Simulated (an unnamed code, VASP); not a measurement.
# LiNbO3 in VASP and in the unnamed code

The input INCAR:

```
PREC = Accurate
ENCUT = 520
EDIFF = 1E-6
ISMEAR = 0
SIGMA = 0.05
LREAL = F
LASPH = T
NELM = 60
ALGO = Normal
ISIF = 2
LWAVE = F
LCHARG = T
GGA = PE
LELF = T
LVHAR = T
NBANDS = 45
```

File KPOINTS:

```
regular mesh
0
Gamma
  6 6 6
```

File POSCAR:

```
LiNbO3
1.0
    2.4575426624      1.4188629177      5.1927876456
   -2.4575426624      1.4188629177      5.1927876456
    0.0000000000     -2.8377258353      5.1927876456
Li Nb O
2 2 6
Direct
    0.2500000000      0.2500000000      0.2500000000
    0.7500000000      0.7500000000      0.7500000000
    0.0000000000      0.0000000000      0.0000000000
    0.5000000000      0.5000000000      0.5000000000
    0.1494812620      0.3505187380      0.7500000000
    0.7500000000      0.1494812620      0.3505187380
    0.3505187380      0.7500000000      0.1494812620
    0.8505187380      0.6494812620      0.2500000000
    0.2500000000      0.8505187380      0.6494812620
    0.6494812620      0.2500000000      0.8505187380
```

Input for the unnamed code:

```yaml
crystal:
  lattice:
    - [2.4575426624, 1.4188629177, 5.1927876456]
    - [-2.4575426624, 1.4188629177, 5.1927876456]
    - [0.0, -2.8377258353, 5.1927876456]
  atoms:
    - { symbol: Li, position: [0.25, 0.25, 0.25] }
    - { symbol: Li, position: [0.75, 0.75, 0.75] }
    - { symbol: Nb, position: [0.0, 0.0, 0.0] }
    - { symbol: Nb, position: [0.5, 0.5, 0.5] }
    - { symbol: O, position: [0.149481262, 0.350518738, 0.75] }
    - { symbol: O, position: [0.75, 0.149481262, 0.350518738] }
    - { symbol: O, position: [0.350518738, 0.75, 0.149481262] }
    - { symbol: O, position: [0.850518738, 0.649481262, 0.25] }
    - { symbol: O, position: [0.25, 0.850518738, 0.649481262] }
    - { symbol: O, position: [0.649481262, 0.25, 0.850518738] }
basis:
  ecutwfc: 520.0
kpoints:
  mp_grid: { grid: [6, 6, 6] }
hamiltonian:
  xc: pbe
  pseudopotentials: { kind: paw, paw: { folder: soft_1 } }
scf:
  occupations: { method: gaussian, width: 0.05 }
output:
  forces: true
  stress: true
  eigenvalues: true
```

Alike in both runs: task single point; functional PBE; k mesh 6 × 6 × 6; occupations gaussian, width 0.05 eV; no spin polarisation.

```csv
,VASP,unnamed code
version,VASP 6.6.1,unnamed code
potentials or method,"VASP PAW PBE potentials, release 64 (Li_sv, Nb_sv, O)","scalar-relativistic, plane waves, PAW"
plane-wave cutoff (eV),520,520
valence electrons in the cell,68,68
```

```csv
,VASP,unnamed code,unnamed code less VASP
gap on the k mesh at the Fermi level (eV),1.76,1.78,+0.020
least direct gap on the mesh (eV),1.91,1.92,+0.019
rms of the force components (eV/Å),0.388,0.397,+0.0090
```

Atom by atom the forces differ by 0.009 eV/Å (rms over components). The functional is the same, so the differences come from potentials, cutoffs and numerics.

Noted on VASP's run: the cutoff is under 1.25 times that of the potentials, so the pressure is a little rough.

Cost of the runs:

- unnamed code: 13 s of wall time on 2 threads of an Arm Neoverse N1, started by `dft run input.yaml --threads 2 --pin off --max-ram 4096MiB --backend cpu --events-out ev --progress --plain --runs-dir out`.

Each run was timed once on a shared host, so it is rough. A run may also have computed things that aren't shown. The unnamed code was a development build. These times show the scale of the cost.
